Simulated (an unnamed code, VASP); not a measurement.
# CaPb2F6: VASP beside the unnamed code

```
F Ca Pb
1.0
     5.84745    2.92674   -2.92568
     2.92455    5.84542    2.91926
     5.84116   -2.91935    2.92049
F Ca Pb
12 2 4
Direct
  0.46193 0.34576 0.61373
  0.80776 0.65405 0.61406
  0.95165 0.33348 0.14482
  0.28543 0.66633 0.14471
  0.62625 0.99999 0.12317
  0.11696 0.00016 0.61366
  0.37426 0.99996 0.87628
  0.71508 0.33363 0.85475
  0.88353 0.99978 0.38582
  0.19272 0.34592 0.38546
  0.53857 0.65419 0.38578
  0.04886 0.66646 0.85464
  0.83365 0.33286 0.49975
  0.16684 0.66709 0.49970
  0.50024 0.99998 0.49975
  0.00023 0.99998 0.99973
  0.33049 0.33938 0.99985
  0.67001 0.66058 0.99958
```

Alike in both runs: task single point; functional PBE; k mesh 3 × 3 × 3; occupations gaussian, width 0.02 eV; no spin polarisation.

|  | VASP | unnamed code |
| --- | --- | --- |
| version | VASP 6.6.1 | unnamed code |
| potentials or method | VASP PAW PBE potentials, release 64 (F, Ca_sv, Pb_d) | scalar-relativistic, plane waves, PAW |
| plane-wave cutoff (eV) | 520 | 420 |
| valence electrons in the cell | 160 | 160 |

VASP gave:

* gap on the k mesh at the Fermi level (eV): 4.74
* least direct gap on the mesh (eV): 4.83
* pressure (GPa): -0.1
* rms of the force components (eV/Å): 0.008

**Question.** Which values does the unnamed code return?

**Answer.** gap on the k mesh at the Fermi level (eV): 4.74; least direct gap on the mesh (eV): 4.83; pressure (GPa): 0.1; rms of the force components (eV/Å): 0.003.

Atom by atom the forces differ by 0.006 eV/Å (rms over components). With one functional, cell and mesh, what is left measures potentials, basis and numerics.

Neither program's run includes spin-orbit coupling.

Run times:

|  | VASP | unnamed code |
| --- | --- | --- |
| wall time | not given | 13 s |
| run on | 1 core | 4 threads |
| processor | Intel Xeon 6975P-C (Granite Rapids) | Intel Xeon Platinum 8488C (Sapphire Rapids) |
| launch command | `mpirun -np 1 vasp_std > vasp.out` | `dft run input.yaml --threads 4 --pin off --max-ram 9216MiB --backend cpu --events-out ev --progress --plain --runs-dir out` |

Each time is that of a single run on a shared host, so it is rough. A time includes anything else that the run computed. The unnamed code was a development build.
